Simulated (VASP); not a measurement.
# WSeS in VASP: single point with PBEsol

Aim: the single point of WSeS with PBEsol.

All numbers are computed with VASP 6.6.1; they aren't measurements. Logs are shortened: lines on timing, memory, paths and dates and some standing lists are left out, and cuts for length are marked.

## 1. The cell of the first run

The cell holds a slab with vacuum, 3 atoms: a = 3.202 Å, b = 3.202 Å, c = 24.540 Å, α = 90.00°, β = 90.00°, γ = 120.00°.

## 2. Single point, PBEsol

INCAR reads:

```
ALGO = Normal
DIPOL = 0.5 0.5 0.627
EDIFF = 1E-6
ENCUT = 400
GGA = PS
GGA_COMPAT = False
IDIPOL = 3
ISIF = 2
ISMEAR = 0
LASPH = True
LCHARG = True
LDIPOL = True
LELF = True
LREAL = False
LVACPOTAV = True
LVHAR = True
LWAVE = False
NBANDS = 20
NELM = 120
NELMDL = -8
PREC = Accurate
SIGMA = 0.04
```

KPOINTS reads:

```
k-points
0
Gamma
  12 12 1
```

POSCAR reads:

```
WSeS
1.0
    3.2015153608      0.0000000000      0.0000000000
   -1.6007576804      2.7725936331      0.0000000000
    0.0000000000      0.0000000000     24.5400000000
S W Se
1 1 1
Direct
    0.3333333333      0.6666666667      0.5619329863
    0.6666666667      0.3333333333      0.6247568100
    0.3333333333      0.6666666667      0.6943913886
```

Potentials or basis: VASP PAW PBE potentials, release 64 (S, W_sv, Se).

On the command line:

```sh
cat potpaw_PBE.64/S/POTCAR potpaw_PBE.64/W_sv/POTCAR potpaw_PBE.64/Se/POTCAR > POTCAR
mpirun -np 1 vasp_std > vasp.out
```

OUTCAR:

```text
EDIFF = 1E-6
   ENCUT = 400
   GGA = PS
   ISIF = 2
   ISMEAR = 0
   LASPH = True
   LREAL = False
   NELM = 120
   NELMDL = -8
   PREC = Accurate

 ion  position               nearest neighbor table
   1  0.333  0.667  0.562-   2 2.41   2 2.41   2 2.41
   2  0.667  0.333  0.625-   1 2.41   1 2.41   1 2.41   3 2.52   3 2.52   3 2.52
   3  0.333  0.667  0.694-   2 2.52   2 2.52   2 2.52

  LATTYP: Found a hexagonal cell.
 ALAT       =     3.2015153608
 C/A-ratio  =     7.6651201804

  Lattice vectors:

 A1 = (   3.2015153608,   0.0000000000,   0.0000000000)
 A2 = (  -1.6007576804,   2.7725936331,   0.0000000000)
 A3 = (   0.0000000000,   0.0000000000,  24.5400000000)

Analysis of symmetry for initial positions (statically):
=====================================================================
 Subroutine PRICEL returns:
 Original cell was already a primitive cell.

 Routine SETGRP: Setting up the symmetry group for a
 hexagonal supercell.

 Subroutine GETGRP returns: Found  6 space group operations
 (whereof  6 operations were pure point group operations)
 out of a pool of 24 trial point group operations.

The static configuration has the point symmetry C_3v.

Analysis of symmetry for dynamics (positions and initial velocities):
=====================================================================
 Subroutine PRICEL returns:
 Original cell was already a primitive cell.

 Routine SETGRP: Setting up the symmetry group for a
 hexagonal supercell.

 Subroutine GETGRP returns: Found  6 space group operations
 (whereof  6 operations were pure point group operations)
 out of a pool of 24 trial point group operations.

The dynamic configuration has the point symmetry C_3v.

 Subroutine INISYM returns: Found  6 space group operations
 (whereof  6 operations are pure point group operations),
 and found     1 'primitive' translations

----------------------------------------------------------------------------------------

                                     Primitive cell

  volume of cell :     217.8293

  direct lattice vectors                    reciprocal lattice vectors
     3.201515361  0.000000000  0.000000000     0.312352086  0.180336561  0.000000000
    -1.600757680  2.772593633  0.000000000     0.000000000  0.360673121  0.000000000
     0.000000000  0.000000000 24.540000000     0.000000000  0.000000000  0.040749796

  length of vectors
[... 80 lines left out ...]
   EDIFFG = 0.1E-04   stopping-criterion for IOM
   NSW    =      0    number of steps for IOM
   IBRION =     -1    ionic relax: 0-MD 1-quasi-New 2-CG
   NFREE  =      0    steps in history (QN), initial steepest desc. (CG)
   ISIF   =      2    stress and relaxation
   ISYM   =      2    0-nonsym 1-usesym 2-fastsym
   POTIM  = 0.5000    time-step for ionic-motion
   TEBEG  =    0.0;   TEEND  =   0.0 temperature during run
   PSTRESS=    0.0 pullay stress
   NELECT =      26.0000    total number of electrons
   NUPDOWN=      -1.0000    fix difference up-down
   EMIN   =  10.00;   EMAX   =-10.00  energy-range for DOS
   EFERMI =   0.00;   METHOD = LEGACY
   ISMEAR =     0;   SIGMA  =   0.04  broadening in eV -4-tet -1-fermi 0-gaus
   EFERMI_NEDOS =   21; number of points for ismear=-14 and -15
   IALGO  =     38    algorithm
   IMIX   =      4    mixing-type and parameters
     AMIX     =   0.40;   BMIX     =  1.00
     AMIX_MAG =   1.60;   BMIX_MAG =  1.00
  volume/ion in A,a.u.               =      72.61       489.99
  Fermi-wavevector in a.u.,A,eV,Ry     =   0.806047  1.523208  8.839870  0.649712
  Thomas-Fermi vector in A             =   1.914406
   LORBIT       =      0    0 simple, 1 ext, 2 COOP (PROOUT), +10 PAW based schemes
   GGA     = PS    functional components
   LHFCALC =     F    Hartree Fock is set to
   AEXX    =    0.0000 exact exchange contribution
   IVDW    =     0    specifies the selected vdW correction
   LEPSILON=     F    determine dielectric tensor
   LRPA    =     F    only Hartree local field effects (RPA)
 non-spin polarized calculation
 Gauss-broadening in eV      SIGMA  =   0.04
  energy-cutoff  :      400.00
  volume of cell :      217.83
 maximum number of plane-waves:      4000
 NGX is ok and might be reduce to    24
   NGX = 11   NGY = 11   NGZ = 81

 dipolmoment           0.000000      0.000000      0.000018 electrons x Angstroem

 number of electron      26.0000004 magnetization

 dipolmoment           0.000000      0.000000     -0.033219 electrons x Angstroem

 Free energy of the ion-electron system (eV)
  ---------------------------------------------------
  ext. energy  EPLUGINS =         0.00000000
  ---------------------------------------------------
  free energy    TOTEN  =       -24.21219357 eV

  energy without entropy =      -24.21219357  energy(sigma->0) =      -24.21219357

 E-fermi :  -2.0921     XC(G=0):  -3.2585

 val. band max:       -2.3833187739   @ k =   0.3333   0.3333   0.0000
 cond. band min:      -0.5766972668   @ k =   0.1667   0.1667   0.0000
 fundamental gap:      1.8066215071
 Fermi energy:        -2.0921311476

 k-point     1 :       0.0000    0.0000    0.0000
  band No.  band energies     occupation
      1     -76.2798      2.00000
      2     -40.5559      2.00000
      3     -40.3740      2.00000
      4     -40.3740      2.00000
      5     -17.3178      2.00000
      6     -15.7529      2.00000
[... 426 lines left out ...]
     19       4.5268      0.00000
     20       6.7738      0.00000

------------------------ aborting loop because EDIFF is reached ----------------------------------------

  FORCE on cell =-STRESS in cart. coord.  units (eV):
  Direction    XX          YY          ZZ          XY          YZ          ZX
  --------------------------------------------------------------------------------------
  -------------------------------------------------------------------------------------
  Total        0.1668268      0.1668268     -0.0863687     -0.0000000      0.0000000      0.0000000
  in kB        1.2270437      1.2270437     -0.6352583     -0.0000000      0.0000000      0.0000000
  external PRESSURE =       0.6062764 kB  Pullay stress =       0.0000000 kB

 VOLUME and BASIS-vectors are now :
 -----------------------------------------------------------------------------
  energy-cutoff  :      400.00
  volume of cell :      217.83
      direct lattice vectors                 reciprocal lattice vectors
     3.201515361  0.000000000  0.000000000     0.312352086  0.180336561  0.000000000
    -1.600757680  2.772593633  0.000000000     0.000000000  0.360673121  0.000000000
     0.000000000  0.000000000 24.540000000     0.000000000  0.000000000  0.040749796

 POSITION                                       TOTAL-FORCE (eV/Angst)
 -----------------------------------------------------------------------------------
     -0.00000      1.84840     13.78984         0.000000      0.000000      0.087982
      1.60076      0.92420     15.33153         0.000000     -0.000000     -0.131915
     -0.00000      1.84840     17.04036        -0.000000     -0.000000      0.043933
 -----------------------------------------------------------------------------------
    total drift:                                0.000000      0.000000      0.000594

  FREE ENERGIE OF THE ION-ELECTRON SYSTEM (eV)
  ---------------------------------------------------
  free  energy   TOTEN  =       -24.2121935677 eV

  energy  without entropy=      -24.2121935677  energy(sigma->0) =      -24.21219357

 vacuum level on the upper side and lower side of the slab         2.710         3.387
```

OSZICAR:

```text
N       E                     dE             d eps       ncg     rms          rms(c)
DAV:   1     0.157002216944E+03    0.15700E+03   -0.12035E+04   920   0.829E+02
DAV:   2    -0.123138594113E+02   -0.16932E+03   -0.16593E+03  1048   0.215E+02
DAV:   3    -0.251715275919E+02   -0.12858E+02   -0.12795E+02  1040   0.596E+01
[... 19 lines left out ...]
DAV:  23    -0.242121835168E+02   -0.10008E-04   -0.22166E-07   788   0.234E-03    0.842E-04
DAV:  24    -0.242121902273E+02   -0.67105E-05   -0.14866E-07   692   0.108E-03    0.627E-04
DAV:  25    -0.242121921921E+02   -0.19648E-05   -0.32435E-08   660   0.538E-04    0.252E-04
DAV:  26    -0.242121934330E+02   -0.12408E-05   -0.41239E-08   632   0.450E-04    0.127E-04
DAV:  27    -0.242121935677E+02   -0.13479E-06   -0.21109E-09   576   0.160E-04
   1 F= -.24212194E+02 E0= -.24212194E+02  d E =-.302828E-26
```

Run time: 1.7 min. Hardware: 1 thread of Intel Xeon Platinum 8259CL at 2.50GHz (Skylake/Cascade Lake), shared host; peak memory 0.32 GiB.

What came out:

| Property | Result |
| --- | --- |
| Free energy | -24.2122 eV |
| Largest force | 0.132 eV/Å |
| Band gap on the k mesh | 1.81 eV (least direct gap 1.86 eV) |

Forces in eV/Å, atoms in the order of the input:
```
S    0.000  0.000  0.088
W    0.000  0.000 -0.132
Se   0.000  0.000  0.044
```

Caveat: the PAW data sets were made with another functional, which shifts forces and pressure a little; spin-orbit coupling is left out, which moves the levels of the heavy elements.
